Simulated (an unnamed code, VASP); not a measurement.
## One calculation of Hf2N, two programs

The input POSCAR:

```
Hf2N
1.0
    0.0000000000      3.0865200000      3.0865200000
    3.0865200000      0.0000000000      3.0865200000
    3.0865200000      3.0865200000      0.0000000000
Hf N
2 1
Direct
    0.2500000000      0.2500000000      0.2500000000
    0.0000000000      0.0000000000      0.0000000000
    0.7500000000      0.7500000000      0.7500000000
```

INCAR.step1

```
  PREC = Accurate
  ENCUT = 520
  EDIFF = 1E-5
  ISMEAR = -1
  SIGMA = 0.05
  LREAL = False
  LASPH = True
  NELM = 100
  ALGO = Normal
  ISIF = 2
  LWAVE = True
  LCHARG = False
  GGA = PE
  NBANDS = 20
```

File INCAR.step2:

```
  PREC = Accurate
  ENCUT = 520
  EDIFF = 1E-7
  ISMEAR = -1
  SIGMA = 0.05
  LREAL = False
  LASPH = True
  NELM = 100
  ALGO = Normal
  ISIF = 2
  LWAVE = False
  LCHARG = False
  GGA = PE
  LHFCALC = True
  AEXX = 0.15
  HFSCREEN = 0.2
  PRECFOCK = Normal
  ISTART = 1
  NBANDS = 20
```

The input KPOINTS:

```
Automatic mesh
0
Gamma
  4 4 4
```

Contents of input:

```
crystal:
  lattice:
    - [0.0, 3.08652, 3.08652]
    - [3.08652, 0.0, 3.08652]
    - [3.08652, 3.08652, 0.0]
  atoms:
    - { symbol: Hf, position: [0.25, 0.25, 0.25] }
    - { symbol: Hf, position: [0.0, 0.0, 0.0] }
    - { symbol: "N", position: [0.75, 0.75, 0.75] }
hamiltonian:
  xc: { exchange: pbe, correlation: pbe, exx: { coeff: 0.15, omega: 0.2 } }
  pseudopotentials: { kind: paw }
kpoints:
  mp_grid: { grid: [4, 4, 4] }
scf:
  occupations: { method: fermi_dirac, width: 0.05 }
output:
  forces: true
  stress: true
  eigenvalues: true
  write_density: true
  write_potential: true
  elf: true
  volumetric_format: npy
```

Alike in both runs: task single point; functional PBE-based screened hybrid with a share of 0.15 of exact exchange and HFSCREEN = 0.2; k mesh 4 × 4 × 4; occupations fermi-dirac, width 0.05 eV; no spin polarisation.

|  | VASP | unnamed code |
| --- | --- | --- |
| version | VASP 6.6.1 | unnamed code |
| potentials or method | VASP PAW PBE potentials, release 64 (Hf_pv, N) | unnamed-code PAW |
| plane-wave cutoff (eV) | 520 | 420 |
| valence electrons in the cell | 25 | 57 |

|  | VASP | unnamed code | unnamed code less VASP |
| --- | --- | --- | --- |
| gap on the k mesh at the Fermi level (eV) | none | none | - |
| pressure (GPa) | -1.7 | -0.5 | +1.15 |

VASP's potentials were made for PBE, not for PBE-based screened hybrid. A gap of «none» marks a metal or a gap that the smearing closes. The functional is the same, so the differences come from potentials, cutoffs and numerics. VASP's potentials hold 25 valence electrons a cell and the unnamed code's 57, so a difference there can come from the potentials and not from the codes.

The k mesh is coarse, so the values compare programs but aren't converged. Spin-orbit coupling is off throughout.

Run times:

- unnamed code: 17 s of wall time on 1 NVIDIA H100 GPU, with 2 threads of an AMD EPYC 7R13 (Zen 3).

Each run was timed once on a host shared with other jobs, which can slow it. A time includes anything else that the run computed. The unnamed code was a development build. These times show the scale of the cost.
